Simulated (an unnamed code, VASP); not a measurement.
**Au: VASP beside the unnamed code**

File INCAR:

```
SYSTEM = Au
PREC = Accurate ; ENCUT = 520
EDIFF = 1E-7 ; ISMEAR = 0
SIGMA = 0.15 ; LREAL = .FALSE.
LASPH = .TRUE. ; NELM = 60
ALGO = Fast ; ISIF = 2
LWAVE = .FALSE. ; LCHARG = .FALSE.
GGA = PS ; NBANDS = 18
```

File KPOINTS:

```
regular mesh
0
G
  26 26 14
  0 0 0
```

POSCAR

```
Au
1.0
    1.3872688756     -2.4763991744      0.0000000000
    1.3872688756      2.4763991744      0.0000000000
    0.0000000000      0.0000000000      4.9593954275
Au
2
Direct
    0.6638639510      0.3361360490      0.2500000000
    0.3361360490      0.6638639510      0.7500000000
```

Input for the unnamed code:

```yaml
crystal:
  lattice:
    - [1.3872688756, -2.4763991744, 0.0]
    - [1.3872688756, 2.4763991744, 0.0]
    - [0.0, 0.0, 4.9593954275]
  atoms:
    - { symbol: Au, position: [0.663863951, 0.336136049, 0.25] }
    - { symbol: Au, position: [0.336136049, 0.663863951, 0.75] }
basis:
  ecutwfc: 420
kpoints:
  mp_grid: { grid: [26, 26, 14] }
hamiltonian:
  xc: pbesol
scf:
  occupations: { method: gaussian, width: 0.15 }
output:
  forces: true
  stress: true
  eigenvalues: true
```

Alike in both runs: task single point; functional PBEsol; k mesh 26 × 26 × 14; occupations gaussian, width 0.15 eV; no spin polarisation.

```csv
,VASP,unnamed code
version,VASP 6.6.1,unnamed code
potentials or method,"VASP PAW PBE potentials, release 64 (Au)","scalar-relativistic, plane waves, PAW"
plane-wave cutoff (eV),520,420
valence electrons in the cell,22,38
```

|  | VASP | unnamed code | unnamed code less VASP |
| --- | --- | --- | --- |
| gap on the k mesh at the Fermi level (eV) | none | none | - |
| pressure (GPa) | 0.6 | 0.9 | +0.28 |
| traceless stress, the component that is largest in VASP (GPa) | -3.52 | -3.53 | -0.007 |

VASP's potentials were made for PBE, not for PBEsol. A gap of «none» marks a metal or a gap that the smearing closes. VASP's potentials hold 22 valence electrons a cell and the unnamed code's 38, so a difference there can come from the potentials and not from the codes.

Spin-orbit coupling is off throughout.

Run times:

- unnamed code: 25 s of wall time on 1 thread of an Intel Xeon 6975P-C (Granite Rapids), started by `dft run input.yaml --threads 1 --pin off --max-ram 2560MiB --backend cpu --events-out ev --progress --plain --runs-dir out`.

Each time is that of a single run on a shared host, so it is rough. A time includes anything else that the run computed. The unnamed code was a development build.
